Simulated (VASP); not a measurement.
Write the native input for VASP 6.6.1 that does the following.

| Quantity | Value |
| --- | --- |
| Task | single point |
| Functional | LDA |
| Potentials or basis | VASP PAW LDA potentials, release 64 (C) |
| Cutoff | 520 eV |
| k mesh | 18 × 18 × 2 |
| Occupations | gaussian, width 0.15 eV |
| Spin | no spin polarisation |
| Dipole correction | no |
| Further INCAR settings | ALGO = Normal; EDIFF = 1e-06; NBANDS = 16 |

The structure of C lies in POSCAR:

```
C
1.0
    2.4446025229      0.0000000000      0.0000000000
   -1.2223012614      2.1170878870      0.0000000000
    0.0000000000      0.0000000000     24.1078379870
C
4
Direct
   -0.0141704084     -0.0283408168      0.5687751440
    0.0141704084      0.0283408168      0.4312248560
    0.3191635502      0.6383271005      0.4312002200
    0.6808364498      0.3616728995      0.5687997800
```

This cell differs from its parent crystal: atoms displaced along a vibrational mode.

The input as run:

INCAR

```
SYSTEM = C
PREC = Accurate
ENCUT = 520
EDIFF = 1E-6
ISMEAR = 0
SIGMA = 0.15
LREAL = .FALSE.
LASPH = .TRUE.
NELM = 60
ALGO = Normal
ISIF = 2
LWAVE = .FALSE.
LCHARG = .TRUE.
LELF = .TRUE.
LVHAR = .TRUE.
NBANDS = 16
```

KPOINTS

```
Automatic mesh
0
G
  18 18 2
  0 0 0
```

Potentials or basis: VASP PAW LDA potentials, release 64 (C).

Launch:

```console
$ cat potpaw_LDA.64/C/POTCAR > POTCAR
$ mpirun -np 1 vasp_std > vasp.out
```

Results of the run:

| Item | Value |
| --- | --- |
| Largest force | 7.832 eV/Å |

Caveat: the cell differs from its parent crystal (atoms displaced along a vibrational mode); there is no dipole correction, which matters where the two faces differ.

It took 6.5 min on 1 thread of Intel(R) Xeon(R) 6975P-C (Granite Rapids), on a shared host, peak memory 0.36 GiB.
